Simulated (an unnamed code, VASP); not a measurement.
# LiSi16 in VASP and in the unnamed code

```xyz
17
Lattice="0.0000 5.4300 5.4300 5.4300 0.0000 5.4300 5.4300 5.4300 0.0000" Properties=species:S:1:pos:R:3 pbc="T T T"
Si   -0.0716   -0.0684   -0.0083
Si    1.3141    1.3177    1.3364
Si    2.7010    2.7037   -0.0136
Si    4.0277    4.0310    1.3132
Si    2.6880   -0.0474    2.6643
Si    4.0152    1.3208    4.0337
Si    5.3583    2.7093    2.6439
Si    6.7446    4.0543    4.0302
Si   -0.0510    2.6910    2.6647
Si    1.3177    4.0186    4.0331
Si    2.7062    5.3616    2.6440
Si    4.0508    6.7476    4.0297
Si    2.6863    2.6896    5.4018
Si    4.0331    4.0362    6.7486
Si    5.3787    5.3827    5.4035
Si    6.7482    6.7507    6.7308
Li    6.7429    6.7457    9.4584
```

Alike in both runs: functional PBE; k mesh 2 × 2 × 2; occupations fermi-dirac, width 0.02 eV; collinear spin.

The unnamed code relaxed the structure, and its values are those at the end. VASP's run is a single point on that final structure, the one shown.

|  | VASP | unnamed code |
| --- | --- | --- |
| version | VASP 6.6.1 | unnamed code |
| potentials or method | VASP PAW PBE potentials, release 64 (Si, Li_sv) | scalar-relativistic, plane waves, PAW |
| plane-wave cutoff (eV) | 520 | 420 |
| valence electrons in the cell | 67 | 67 |

```tsv
	VASP	unnamed code	unnamed code less VASP
rms of the force components (eV/Å)	0.010	0.011	+0.0003
net moment per atom (μB)	0.00	0.00	-0.001
```

The unnamed code's warnings: seeded moment not kept.

The k mesh is coarse, so the values compare programs but aren't converged. Noted on VASP's run: the cutoff is under 1.25 times that of the potentials, so the pressure is a little rough.

Cost of the runs:

- unnamed code: 89 s of wall time on 1 thread of an AMD EPYC 9R45 (Zen 5), started by `dft run input.yaml --threads 1 --pin off --max-ram 3072MiB --backend cpu --events-out ev --progress --plain --runs-dir out`.

Each run was timed once on a shared host, so it is rough. The unnamed code's time covers its whole relaxation, of 13 steps. The unnamed code was a development build. These times show the scale of the cost.
